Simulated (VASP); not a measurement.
# Sr in VASP: single point with PBE

Aim: the single point of Sr with PBE.

Everything below comes from runs of VASP 6.6.1. Logs are shortened: lines on timing, memory, paths and dates and some standing lists are left out, and cuts for length are marked.

## 1. The cell of the first run

The cell holds a sublattice, 1 atom: a = 3.898 Å, b = 3.898 Å, c = 3.900 Å, α = 90.00°, β = 90.00°, γ = 90.16°.

## 2. Single point, PBE

Contents of INCAR:

```
PREC = Accurate
ENCUT = 400
EDIFF = 1E-6
ISMEAR = 0
SIGMA = 0.1
LREAL = F
LASPH = T
NELM = 120
ALGO = Normal
ISIF = 2
LWAVE = F
LCHARG = T
GGA = PE
LELF = T
LVHAR = T
NBANDS = 11
GGA_COMPAT = F
```

Contents of KPOINTS:

```
Automatic mesh
0
Gamma
  6 6 6
```

Contents of POSCAR:

```
Sr
1.0
    2.7523095955     -2.7599020889      0.0000000000
    2.7523095955      2.7599020889      0.0000000000
    0.0000000000      0.0000000000      3.9001791552
Sr
1
Direct
    0.5000000000      0.5000000000      0.5000000000
```

Potentials or basis: VASP PAW PBE potentials, release 64 (Sr_sv).

Launch:

```bash
> cat potpaw_PBE.64/Sr_sv/POTCAR > POTCAR
> mpirun -np 1 vasp_std > vasp.out
```

OUTCAR:

```text
PREC = Accurate
   ENCUT = 400
   EDIFF = 1E-6
   ISMEAR = 0
   LREAL = F
   LASPH = T
   NELM = 120
   ISIF = 2
   GGA = PE

 ion  position               nearest neighbor table
   1  0.500  0.500  0.500-

  LATTYP: Found a base centered orthorhombic cell.
 ALAT       =     5.5046191910
 B/A-ratio  =     1.0027585899
 C/A-ratio  =     0.7085284231

  Lattice vectors:

 A1 = (   2.7523095955,  -2.7599020889,   0.0000000000)
 A2 = (   2.7523095955,   2.7599020889,   0.0000000000)
 A3 = (   0.0000000000,   0.0000000000,   3.9001791552)

Analysis of symmetry for initial positions (statically):
=====================================================================
 Subroutine PRICEL returns:
 Original cell was already a primitive cell.

 Routine SETGRP: Setting up the symmetry group for a
 base centered orthorhombic supercell.

 Subroutine GETGRP returns: Found  8 space group operations
 (whereof  8 operations were pure point group operations)
 out of a pool of  8 trial point group operations.

The static configuration has the point symmetry D_2h.

Analysis of symmetry for dynamics (positions and initial velocities):
=====================================================================
 Subroutine PRICEL returns:
 Original cell was already a primitive cell.

 Routine SETGRP: Setting up the symmetry group for a
 base centered orthorhombic supercell.

 Subroutine GETGRP returns: Found  8 space group operations
 (whereof  8 operations were pure point group operations)
 out of a pool of  8 trial point group operations.

The dynamic configuration has the point symmetry D_2h.

 Subroutine INISYM returns: Found  8 space group operations
 (whereof  8 operations are pure point group operations),
 and found     1 'primitive' translations

----------------------------------------------------------------------------------------

                                     Primitive cell

  volume of cell :      59.2523

  direct lattice vectors                    reciprocal lattice vectors
     2.752309595 -2.759902089  0.000000000     0.181665609 -0.181165847  0.000000000
     2.752309595  2.759902089  0.000000000     0.181665609  0.181165847  0.000000000
     0.000000000  0.000000000  3.900179155     0.000000000  0.000000000  0.256398478

  length of vectors
     3.897725959  3.897725959  3.900179155     0.256560827  0.256560827  0.256398478

  position of ions in fractional coordinates (direct lattice)
     0.500000000  0.500000000  0.500000000

[... 76 lines left out ...]
   LREAL  =      F    real-space projection
   EDIFFG = 0.1E-04   stopping-criterion for IOM
   NSW    =      0    number of steps for IOM
   IBRION =     -1    ionic relax: 0-MD 1-quasi-New 2-CG
   NFREE  =      0    steps in history (QN), initial steepest desc. (CG)
   ISIF   =      2    stress and relaxation
   ISYM   =      2    0-nonsym 1-usesym 2-fastsym
   POTIM  = 0.5000    time-step for ionic-motion
   TEBEG  =    0.0;   TEEND  =   0.0 temperature during run
   PSTRESS=    0.0 pullay stress
   NELECT =      10.0000    total number of electrons
   NUPDOWN=      -1.0000    fix difference up-down
   EMIN   =  10.00;   EMAX   =-10.00  energy-range for DOS
   EFERMI =   0.00;   METHOD = LEGACY
   ISMEAR =     0;   SIGMA  =   0.10  broadening in eV -4-tet -1-fermi 0-gaus
   EFERMI_NEDOS =   21; number of points for ismear=-14 and -15
   IALGO  =     38    algorithm
   IMIX   =      4    mixing-type and parameters
     AMIX     =   0.40;   BMIX     =  1.00
     AMIX_MAG =   1.60;   BMIX_MAG =  1.00
  volume/ion in A,a.u.               =      59.25       399.85
  Fermi-wavevector in a.u.,A,eV,Ry     =   0.904704  1.709642 11.136214  0.818489
  Thomas-Fermi vector in A             =   2.028183
   LORBIT       =      0    0 simple, 1 ext, 2 COOP (PROOUT), +10 PAW based schemes
   GGA     = PE    functional components
   LHFCALC =     F    Hartree Fock is set to
   AEXX    =    0.0000 exact exchange contribution
   IVDW    =     0    specifies the selected vdW correction
   LEPSILON=     F    determine dielectric tensor
   LRPA    =     F    only Hartree local field effects (RPA)
 non-spin polarized calculation
 Gauss-broadening in eV      SIGMA  =   0.10
  energy-cutoff  :      400.00
  volume of cell :       59.25
 maximum number of plane-waves:      1108
 NGX is ok and might be reduce to    28
   NGX = 13   NGY = 13   NGZ = 13

 number of electron      10.0000001 magnetization

 Free energy of the ion-electron system (eV)
  ---------------------------------------------------
  ext. energy  EPLUGINS =         0.00000000
  ---------------------------------------------------
  free energy    TOTEN  =        -1.25212882 eV

  energy without entropy =       -1.24369395  energy(sigma->0) =       -1.24791138

 E-fermi :   1.0719     XC(G=0):  -7.1154

 val. band max:        1.0087838882   @ k =   0.3333   0.1667   0.5000
 cond. band min:       1.2664216203   @ k =   0.3333  -0.0000   0.5000
 fundamental gap:      0.2576377322
 Fermi energy:         1.0718960663

 k-point     1 :       0.0000    0.0000    0.0000
  band No.  band energies     occupation
      1     -35.7202      2.00000
      2     -17.5800      2.00000
      3     -17.5796      2.00000
      4     -17.5796      2.00000
      5      -2.1618      2.00000
      6       1.9175      0.00000
      7       1.9175      0.00000
      8       5.9557      0.00000
      9       5.9579      0.00000
     10       5.9595      0.00000
     11       8.3474      0.00000
[... 309 lines left out ...]
 k-point    24 :       0.5000    0.3333    0.1667
  band No.  band energies     occupation
      1     -35.6901      2.00000
      2     -17.7948      2.00000
      3     -17.7300      2.00000
      4     -17.6019      2.00000
      5       1.0077      1.63602
      6       1.6707      0.00000
      7       2.8581      0.00000
      8       3.2960      0.00000
      9       4.5334      0.00000
     10       5.0346      0.00000
     11       7.2382      0.00000

 [... further k-points ...]
[... 5 lines left out ...]
  --------------------------------------------------------------------------------------
  -------------------------------------------------------------------------------------
  Total       -0.1045259     -0.0922025     -0.1086457      0.0000000      0.0000000      0.0000000
  in kB       -2.8263696     -2.4931470     -2.9377698      0.0000000      0.0000000      0.0000000
  external PRESSURE =      -2.7524288 kB  Pullay stress =       0.0000000 kB

 VOLUME and BASIS-vectors are now :
 -----------------------------------------------------------------------------
  energy-cutoff  :      400.00
  volume of cell :       59.25
      direct lattice vectors                 reciprocal lattice vectors
     2.752309595 -2.759902089  0.000000000     0.181665609 -0.181165847  0.000000000
     2.752309595  2.759902089  0.000000000     0.181665609  0.181165847  0.000000000
     0.000000000  0.000000000  3.900179155     0.000000000  0.000000000  0.256398478

 POSITION                                       TOTAL-FORCE (eV/Angst)
 -----------------------------------------------------------------------------------
      2.75231      0.00000      1.95009         0.000000     -0.000000      0.000000
 -----------------------------------------------------------------------------------
    total drift:                                0.000000      0.000000      0.000000

  FREE ENERGIE OF THE ION-ELECTRON SYSTEM (eV)
  ---------------------------------------------------
  free  energy   TOTEN  =        -1.2521288227 eV

  energy  without entropy=       -1.2436939461  energy(sigma->0) =       -1.24791138
```

Run time: 42 s. Hardware: 1 thread of AMD EPYC 7R13, shared host; peak memory 0.13 GiB.

Results:

| Property | Result |
| --- | --- |
| Free energy | -1.2521 eV |
| Pressure | -0.3 GPa |
| Band gap on the k mesh | zero (band 5 reaches 1.76 eV, above the bottom of band 6 at 0.96 eV) |
